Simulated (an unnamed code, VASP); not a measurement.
## Two plane-wave programs on LiMgBN2

File POSCAR:

```
LiMgBN2
1.0
   -1.8466208334      1.8466208334      4.3381174531
    1.8466208334     -1.8466208334      4.3381174531
    1.8466208334      1.8466208334     -4.3381174531
Li Mg B N
1 1 1 2
Direct
    0.2500000000      0.7500000000      0.5000000000
    0.7500000000      0.2500000000      0.5000000000
    0.5000000000      0.5000000000      0.0000000000
    0.6508939408      0.6508939408      0.0000000000
    0.3491060592      0.3491060592      0.0000000000
```

Contents of INCAR.step1:

```
SYSTEM = LiMgBN2
PREC = Accurate ; ENCUT = 520
ISMEAR = 0 ; SIGMA = 0.01
LREAL = .FALSE. ; LASPH = .TRUE.
NELM = 80 ; NBANDS = 17
GGA = PE ; ALGO = Normal
EDIFF = 1E-4 ; LWAVE = .TRUE.
LCHARG = .FALSE.
```

File INCAR.step2:

```
SYSTEM = LiMgBN2
PREC = Accurate ; ENCUT = 520
EDIFF = 1E-6 ; ISMEAR = 0
SIGMA = 0.01 ; LREAL = .FALSE.
LASPH = .TRUE. ; NELM = 80
ALGO = Normal ; ISIF = 2
LWAVE = .FALSE. ; LCHARG = .FALSE.
METAGGA = R2SCAN ; LMIXTAU = .TRUE.
NBANDS = 17 ; ISTART = 1
```

The input KPOINTS:

```
regular mesh
0
G
  8 8 8
  0 0 0
```

Input for the unnamed code:

```yaml
crystal:
  lattice:
    - [-1.8466208334, 1.8466208334, 4.3381174531]
    - [1.8466208334, -1.8466208334, 4.3381174531]
    - [1.8466208334, 1.8466208334, -4.3381174531]
  atoms:
    - { symbol: Li, position: [0.25, 0.75, 0.5] }
    - { symbol: Mg, position: [0.75, 0.25, 0.5] }
    - { symbol: B, position: [0.5, 0.5, 0.0] }
    - { symbol: "N", position: [0.6508939408, 0.6508939408, 0.0] }
    - { symbol: "N", position: [0.3491060592, 0.3491060592, 0.0] }
kpoints:
  mp_grid: { grid: [8, 8, 8] }
hamiltonian:
  xc: r2scan
scf:
  occupations: { method: fixed }
  n_extra_bands: 5
output:
  forces: true
  stress: true
  eigenvalues: true
```

Alike in both runs: task single point; functional r2SCAN; k mesh 8 × 8 × 8; no spin polarisation.

|  | VASP | unnamed code |
| --- | --- | --- |
| version | VASP 6.6.1 | unnamed code |
| potentials or method | VASP PAW PBE potentials, release 64 (Li_sv, Mg, B, N) | plane waves, PAW |
| plane-wave cutoff (eV) | 520 | 500 |
| occupations | gaussian, width 0.01 eV | fixed |
| valence electrons in the cell | 18 | 26 |

The unnamed code gave:

```
gap on the k mesh at the Fermi level (eV) : 3.14
rms of the force components (eV/Å)        : 0.417
```

**Question.** Which values does VASP return?

**Answer.** gap on the k mesh at the Fermi level (eV): 3.15; rms of the force components (eV/Å): 0.417.

VASP's potentials were made for PBE, not for r2SCAN. Atom by atom the forces differ by 0.001 eV/Å (rms over components). VASP's potentials hold 18 valence electrons a cell and the unnamed code's 26, so a difference there can come from the potentials and not from the codes.

Noted on VASP's run: the cutoff is under 1.25 times that of the potentials, so the pressure is a little rough.

Time and hardware:

|  | unnamed code | VASP |
| --- | --- | --- |
| wall time | 9 s | not given |
| run on | 2 threads | 1 core |
| processor | Arm Neoverse V2 | Intel Xeon 6975P-C (Granite Rapids) |
| launch command | `dft run input.yaml --threads 2 --pin off --max-ram 3686MiB --backend cpu --events-out ev --progress --plain --runs-dir out` | `mpirun -np 1 vasp_std > vasp.out` |

Each time is that of a single run on a shared host, so it is rough. A run may also have computed things that aren't shown. The unnamed code was a development build.
